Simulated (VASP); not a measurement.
A run of VASP 6.6.1 is set up as follows.

The input INCAR:

```
PREC     = Accurate       # precision mode
ENCUT    = 500            # plane-wave cutoff, eV
EDIFF    = 1E-6           # SCF threshold, eV
ISMEAR   = 0              # smearing method
SIGMA    = 0.1            # smearing width, eV
LREAL    = F              # projectors in reciprocal space
LASPH    = T              # aspherical terms in the spheres
NELM     = 120            # most SCF steps
ALGO     = Normal         # electronic algorithm
ISIF     = 2              # what is computed and relaxed
LWAVE    = F              # write WAVECAR
LCHARG   = F              # write CHGCAR
GGA      = PS             # functional
NBANDS   = 12             # bands
GGA_COMPAT= F
```

File KPOINTS:

```
Automatic mesh
0
Gamma
  12 12 6
```

File POSCAR:

```
Sb
1.0
    3.1881999934      0.0000000000      0.0000000000
   -1.5940999967      2.7610621866      0.0000000000
    0.0000000000      0.0000000000      5.7593001904
Sb
2
Direct
    0.3333333333      0.6666666667      0.2500000000
    0.6666666667      0.3333333333      0.7500000000
```

Potentials or basis: VASP PAW PBE potentials, release 64 (Sb).

Launch:

```bash
$ cat potpaw_PBE.64/Sb/POTCAR > POTCAR
$ mpirun -np 1 vasp_std > vasp.out
```

(1) Estimate the pressure.

(2) Estimate the band gap on the k mesh.

Answers

(1) 3.4 GPa.

(2) zero (bands 5 and 6 overlap by 9.36 eV).

Caveat: the stress differs along the axes, from -1 to 5 GPa; the PAW data sets were made with another functional, which shifts forces and pressure a little; spin-orbit coupling is left out, which moves the levels of the heavy elements.

Time and hardware: the PBEsol single point behind this (2 atoms in its input) needed 22 s of wall time on one MPI rank of Intel Xeon 8481C. The host was shared with other jobs, which can slow a run.
